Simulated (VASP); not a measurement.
## Ta5Si: single point with PBE

Ta5Si:

```
Ta Si
1.0
    -3.18717    3.18717    2.63465
     3.18717   -3.18717    2.63465
     3.18717    3.18717   -2.63465
Ta Si
5 1
Direct
  0.50000 0.50000 0.00000
  0.91070 0.41070 0.82140
  0.41070 0.58930 0.50000
  0.58930 0.08930 0.17860
  0.08930 0.91070 0.50000
  0.00000 0.00000 0.00000
```

```
Program                : VASP 6.6.1
Task                   : single point
Functional             : PBE
Potentials or basis    : VASP PAW PBE potentials, release 64 (Ta_pv, Si)
Cutoff                 : 520 eV
k mesh                 : 8 × 8 × 8
Occupations            : gaussian, width 0.1 eV
Spin                   : no spin polarisation
Dipole correction      : no
Further INCAR settings : ALGO = Fast; EDIFF = 1e-06; NBANDS = 38
```

The pressure is 0.1 GPa. The largest force is 0.003 eV/Å and the band gap on the k mesh is zero (an odd number of electrons rules out a gap without spin polarisation).

Forces in eV/Å, atoms in the order of the input:
```
Ta   0.000  0.000  0.000
Ta  -0.002 -0.002  0.000
Ta   0.002 -0.002  0.000
Ta   0.002  0.002  0.000
Ta  -0.002  0.002  0.000
Si   0.000  0.000  0.000
```

Levels at points of the mesh, in eV from the Fermi level:
| k point | band 28 | band 29 | band 30 | band 31 | band 32 | band 33 |
| --- | --- | --- | --- | --- | --- | --- |
| (0.00, 0.00, 0.00) | -0.21 | -0.17 | -0.01 | 0.54 | 0.54 | 0.88 |
| (0.50, 0.00, 0.00) | -0.39 | -0.31 | -0.01 | 0.30 | 1.32 | 1.35 |
| (0.50, 0.50, 0.00) | -0.83 | -0.69 | 0.09 | 0.29 | 0.89 | 1.41 |
| (0.50, 0.50, 0.50) | -1.27 | -1.02 | -0.29 | -0.29 | 1.29 | 1.29 |

Run time: 120 s on 1 thread of Intel(R) Xeon(R) 6975P-C (Granite Rapids) (shared host), peak memory 0.36 GiB.

Caveat: spin-orbit coupling is left out, which moves the levels of the heavy elements.
